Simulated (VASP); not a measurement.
**Cu: single point with PBEsol+D3(BJ)**

Cu:

```
Cu
1.0
     0.00000    1.75504    1.75504
     1.75504    0.00000    1.75504
     1.75504    1.75504    0.00000
Cu
1
Direct
  0.00000 0.00000 0.00000
```

| Property | Result |
| --- | --- |
| Program | VASP 6.6.1 |
| Task | single point |
| Functional | PBEsol |
| Dispersion | D3(BJ) |
| Potentials or basis | VASP PAW PBE potentials, release 64 (Cu) |
| Cutoff | 600 eV |
| k mesh | 20 × 20 × 20 |
| Occupations | gaussian, width 0.1 eV |
| Spin | no spin polarisation |

The pressure is 0.8 GPa. The band gap on the k mesh is zero (an odd number of electrons rules out a gap without spin polarisation) and the dispersion energy per atom is -0.573 eV.

Levels at points of the mesh, in eV from the Fermi level:
```csv
k point,band 4,band 5,band 6,band 7,band 8,band 9
"(0.00, 0.00, 0.00)",-3.29,-2.33,-2.33,23.31,26.62,26.62
"(0.50, 0.00, 0.00)",-1.68,-1.68,-1.28,4.23,21.76,23.45
"(0.50, 0.50, 0.00)",-1.52,-1.52,1.41,7.76,13.76,13.76
```

Wall time 36 s on 1 thread of Intel Xeon 8481C (shared host), peak memory 0.16 GiB.

Caveat: the PAW data sets were made with another functional, which shifts forces and pressure a little.
